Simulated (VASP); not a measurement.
# Au (P6_3/mmc) in VASP: notebook, part 2 of 2

VASP 6.6.1.

## (3) Single point, PBEsol, non-collinear spin, zero start, spin-orbit coupling

The input, INCAR:

```
SYSTEM = Au
PREC = Accurate
ENCUT = 500
EDIFF = 1E-6
ISMEAR = 1
SIGMA = 0.1
LREAL = .FALSE.
LASPH = .TRUE.
NELM = 200
ALGO = Normal
ISIF = 2
LWAVE = .FALSE.
LCHARG = .FALSE.
LNONCOLLINEAR = .TRUE.
MAGMOM = 0 0 0 0 0 0
LORBIT = 11
LSORBIT = .TRUE.
GGA_COMPAT = .FALSE.
LORBMOM = .TRUE.
LMAXMIX = 4
GGA = PS
NBANDS = 34
```

The input, KPOINTS:

```
Automatic mesh
0
G
  12 12 6
  0 0 0
```

The input, POSCAR:

```
Au
1.0
    2.9000000000      0.0000000000      0.0000000000
   -1.4500000000      2.5114740000      0.0000000000
    0.0000000000      0.0000000000      4.8800000000
Au
2
Direct
    0.3333333333      0.6666666667      0.7500000000
    0.6666666667      0.3333333333      0.2500000000
```

Potentials or basis: VASP PAW PBE potentials, release 64 (Au).

Started as:

```console
> cat potpaw_PBE.64/Au/POTCAR > POTCAR
> mpirun -np 1 vasp_ncl > vasp.out
```

OUTCAR:

```text
SYSTEM = Au
   PREC = Accurate
   ENCUT = 500
   EDIFF = 1E-6
   ISMEAR = 1
   LREAL = .FALSE.
   LASPH = .TRUE.
   NELM = 200
   ISIF = 2
   LNONCOLLINEAR = .TRUE.
   LORBIT = 11
   LSORBIT = .TRUE.
   GGA = PS

 ion  position               nearest neighbor table
   1  0.333  0.667  0.750-   2 2.96   2 2.96   2 2.96   2 2.96   2 2.96   2 2.96
   2  0.667  0.333  0.250-   1 2.96   1 2.96   1 2.96   1 2.96   1 2.96   1 2.96

  LATTYP: Found a hexagonal cell.
 ALAT       =     2.9000000000
 C/A-ratio  =     1.6827586207

  Lattice vectors:

 A1 = (   2.9000000000,   0.0000000000,   0.0000000000)
 A2 = (  -1.4500000000,   2.5114740000,   0.0000000000)
 A3 = (   0.0000000000,   0.0000000000,   4.8800000000)

Analysis of symmetry for initial positions (statically):
=====================================================================
 Subroutine PRICEL returns:
 Original cell was already a primitive cell.

 Routine SETGRP: Setting up the symmetry group for a
 hexagonal supercell.

 Subroutine GETGRP returns: Found 24 space group operations
 (whereof 12 operations were pure point group operations)
 out of a pool of 24 trial point group operations.

The static configuration has the point symmetry D_3d.
 The point group associated with its full space group is D_6h.

Analysis of symmetry for dynamics (positions and initial velocities):
=====================================================================
 Subroutine PRICEL returns:
 Original cell was already a primitive cell.

 Routine SETGRP: Setting up the symmetry group for a
 hexagonal supercell.

 Subroutine GETGRP returns: Found 24 space group operations
 (whereof 12 operations were pure point group operations)
 out of a pool of 24 trial point group operations.

The dynamic configuration has the point symmetry D_3d.
 The point group associated with its full space group is D_6h.

Analysis of structural, dynamic, and magnetic symmetry:
=====================================================================
 Subroutine PRICEL returns:
[... 1106 lines left out ...]
  1        -0.000  -0.000  -0.000
  2        -0.000   0.000   0.000
 ----------------------------------------
           -0.000  -0.000  -0.000

 orbital moment (z)

 # of ion     p       d       tot
 ----------------------------------------
  1         0.000   0.000   0.000
  2         0.000   0.000   0.000
 ----------------------------------------
            0.000   0.000   0.000

 Spin-Orbit-Coupling matrix elements

 Ion:    1  E_soc:     -0.5824489
 l=   1
     0.0000000    -0.0246314    -0.0254143
    -0.0246314     0.0000000    -0.0246314
    -0.0254143    -0.0246314     0.0000000
 l=   2
     0.0000000    -0.0139287     0.0000000    -0.0139287    -0.0594651
    -0.0139287     0.0000000    -0.0441206    -0.0131266    -0.0139287
     0.0000000    -0.0441206     0.0000000    -0.0441206     0.0000000
    -0.0139287    -0.0131266    -0.0441206     0.0000000    -0.0139287
    -0.0594651    -0.0139287     0.0000000    -0.0139287     0.0000000
 l=   3
     0.0000000     0.0000000     0.0000000     0.0000000     0.0000000     0.0000000     0.0000000
     0.0000000     0.0000000     0.0000000     0.0000000     0.0000000     0.0000000     0.0000000
     0.0000000     0.0000000     0.0000000     0.0000000     0.0000000     0.0000000     0.0000000
     0.0000000     0.0000000     0.0000000     0.0000000     0.0000000     0.0000000     0.0000000
     0.0000000     0.0000000     0.0000000     0.0000000     0.0000000     0.0000000     0.0000000
     0.0000000     0.0000000     0.0000000     0.0000000     0.0000000     0.0000000     0.0000000
     0.0000000     0.0000000     0.0000000     0.0000000     0.0000000     0.0000000     0.0000000

 Ion:    2  E_soc:     -0.5824489
 l=   1
     0.0000000    -0.0246314    -0.0254143
    -0.0246314     0.0000000    -0.0246314
    -0.0254143    -0.0246314     0.0000000
 l=   2
     0.0000000    -0.0139287     0.0000000    -0.0139287    -0.0594651
    -0.0139287     0.0000000    -0.0441206    -0.0131266    -0.0139287
     0.0000000    -0.0441206     0.0000000    -0.0441206     0.0000000
    -0.0139287    -0.0131266    -0.0441206     0.0000000    -0.0139287
    -0.0594651    -0.0139287     0.0000000    -0.0139287     0.0000000
 l=   3
     0.0000000     0.0000000     0.0000000     0.0000000     0.0000000     0.0000000     0.0000000
     0.0000000     0.0000000     0.0000000     0.0000000     0.0000000     0.0000000     0.0000000
     0.0000000     0.0000000     0.0000000     0.0000000     0.0000000     0.0000000     0.0000000
     0.0000000     0.0000000     0.0000000     0.0000000     0.0000000     0.0000000     0.0000000
     0.0000000     0.0000000     0.0000000     0.0000000     0.0000000     0.0000000     0.0000000
     0.0000000     0.0000000     0.0000000     0.0000000     0.0000000     0.0000000     0.0000000
     0.0000000     0.0000000     0.0000000     0.0000000     0.0000000     0.0000000     0.0000000

 total charge

# of ion       s       p       d       tot
------------------------------------------
    1        0.527   0.340   8.719   9.587
    2        0.527   0.340   8.719   9.587
--------------------------------------------------
tot          1.055   0.681  17.438  19.173

 magnetization (x)

# of ion       s       p       d       tot
------------------------------------------
    1        0.000   0.000   0.000   0.000
    2        0.000  -0.000   0.000  -0.000
--------------------------------------------------
tot          0.000  -0.000   0.000  -0.000

 magnetization (y)

# of ion       s       p       d       tot
------------------------------------------
    1       -0.000   0.000   0.000   0.000
    2        0.000   0.000   0.000   0.000
--------------------------------------------------
tot         -0.000   0.000   0.000   0.000

 magnetization (z)

# of ion       s       p       d       tot
------------------------------------------
    1        0.000   0.000   0.000   0.000
    2        0.000   0.000   0.000   0.000
--------------------------------------------------
tot          0.000   0.000   0.000   0.000
```

OSZICAR:

```text
N       E                     dE             d eps       ncg     rms          rms(c)
DAV:   1     0.136480728617E+03    0.13648E+03   -0.11004E+04  5168   0.122E+03
DAV:   2    -0.551762045409E+01   -0.14200E+03   -0.13337E+03  5578   0.289E+02
DAV:   3    -0.908457348216E+01   -0.35670E+01   -0.35281E+01  6134   0.458E+01
DAV:   4    -0.910592120205E+01   -0.21348E-01   -0.21338E-01  5764   0.360E+00
DAV:   5    -0.910613414284E+01   -0.21294E-03   -0.21294E-03  5862   0.398E-01    0.139E+01
DAV:   6    -0.840906947271E+01    0.69706E+00   -0.14153E+00  5498   0.113E+01    0.871E+00
DAV:   7    -0.836786438036E+01    0.41205E-01   -0.11384E-01  5848   0.308E+00    0.422E+00
DAV:   8    -0.836267319391E+01    0.51912E-02   -0.36547E-03  5468   0.466E-01    0.158E+00
DAV:   9    -0.836222152128E+01    0.45167E-03   -0.13943E-03  5714   0.338E-01    0.154E-01
DAV:  10    -0.836222509422E+01   -0.35729E-05   -0.17050E-05  5732   0.389E-02    0.273E-02
DAV:  11    -0.836222941135E+01   -0.43171E-05   -0.94520E-07  4710   0.967E-03    0.180E-02
DAV:  12    -0.836223023914E+01   -0.82780E-06   -0.26176E-07  2848   0.471E-03
   1 F= -.83622302E+01 E0= -.83614281E+01  d E =-.240649E-02  mag=    -0.0000     0.0000     0.0000
```

Wall time 3.7 min (1 thread of Intel Xeon (Emerald Rapids), shared host); peak memory 0.3 GiB.

What came out:

| Property | Result |
| --- | --- |
| Free energy | -8.3622 eV |
| Pressure | -7.7 GPa |
| Net moment | 0.00 μB per cell |
| Valence electrons inside the program's atomic spheres | Au 9.59 |

Moments on the atoms (μB; x, y, z):
```
Au  0.00 0.00 0.00
Au  0.00 0.00 0.00
```

Caveat: the cell stands under tension; the PAW data sets were made with another functional, which shifts forces and pressure a little.
